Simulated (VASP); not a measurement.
Wanted: the native input for a VASP 6.6.1 run.

| Quantity | Value |
| --- | --- |
| Task | relaxation of cell and atoms |
| Functional | PBE |
| Potentials or basis | VASP PAW PBE potentials, release 64 (K_sv, Cd_sv_GW, C, O, F) |
| Cutoff | 700 eV |
| k mesh | 6 × 6 × 4 |
| Occupations | gaussian, width 0.1 eV |
| Spin | no spin polarisation |
| Dipole correction | no |
| Further INCAR settings | ALGO = Normal; EDIFF = 1e-07; IBRION = 2; EDIFFG = -0.05; NSW = 100; ISIF = 3 |

The structure of KCdCO3F lies in POSCAR:

```
KCdCO3F
1.0
    5.1324000000      0.0000000000      0.0000000000
   -2.5662000000      4.4447887824      0.0000000000
    0.0000000000      0.0000000000      4.4324000000
K Cd C O F
1 1 1 3 1
Direct
    0.0000000000      0.0000000000      0.0000000000
    0.6666666667      0.3333333333      0.5000000000
    0.3333333333      0.6666666667      0.5000000000
    0.1925000000      0.3850000000      0.5000000000
    0.1925000000      0.8075000000      0.5000000000
    0.6150000000      0.8075000000      0.5000000000
    0.6666666667      0.3333333333      0.0000000000
```

These files were run (other wordings do the same):

INCAR

```
PREC     = Accurate       # precision mode
ENCUT    = 700            # plane-wave cutoff, eV
EDIFF    = 1E-7           # SCF threshold, eV
ISMEAR   = 0              # smearing method
SIGMA    = 0.1            # smearing width, eV
LREAL    = False          # projectors in reciprocal space
LASPH    = True           # aspherical terms in the spheres
NELM     = 120            # most SCF steps
ALGO     = Normal         # electronic algorithm
ISIF     = 3              # what is computed and relaxed
LWAVE    = False          # write WAVECAR
LCHARG   = False          # write CHGCAR
GGA      = PE             # functional
IBRION   = 2              # ionic algorithm
NSW      = 100            # ionic steps
EDIFFG   = -0.05          # ionic threshold
GGA_COMPAT= False        
NELMIN   = 4
```

KPOINTS

```
Automatic mesh
0
Gamma
  6 6 4
```

Potentials or basis: VASP PAW PBE potentials, release 64 (K_sv, Cd_sv_GW, C, O, F).

Run with:

```bash
$ cat potpaw_PBE.64/K_sv/POTCAR potpaw_PBE.64/Cd_sv_GW/POTCAR potpaw_PBE.64/C/POTCAR potpaw_PBE.64/O/POTCAR potpaw_PBE.64/F/POTCAR > POTCAR
$ mpirun -np 1 vasp_std > vasp.out
```

Results of the run:

```
Relaxed volume                        : 14.54 Å³/atom
Relaxed cell                          : a = 5.126 Å, b = 5.126 Å, c = 4.472 Å, α = 90.00°, β = 90.00°, γ = 120.00°
Space group after relaxing (to 0.1 Å) : P-6m2 (No. 187)
Energy gained by relaxing             : 31.8 meV/atom
Ionic steps                           : 7
Pressure after relaxing               : 0.2 GPa
Largest force after relaxing          : 0.024 eV/Å
Band gap on the k mesh                : 1.81 eV
```

Caveat: the relaxation stopped at a loose force limit of 0.05 eV/Å, so its end isn't a converged minimum.

It took 12 min on 1 thread of Intel(R) Xeon(R) Platinum 8259CL CPU @ 2.50GHz (Skylake/Cascade Lake) (shared host), peak memory 0.42 GiB.
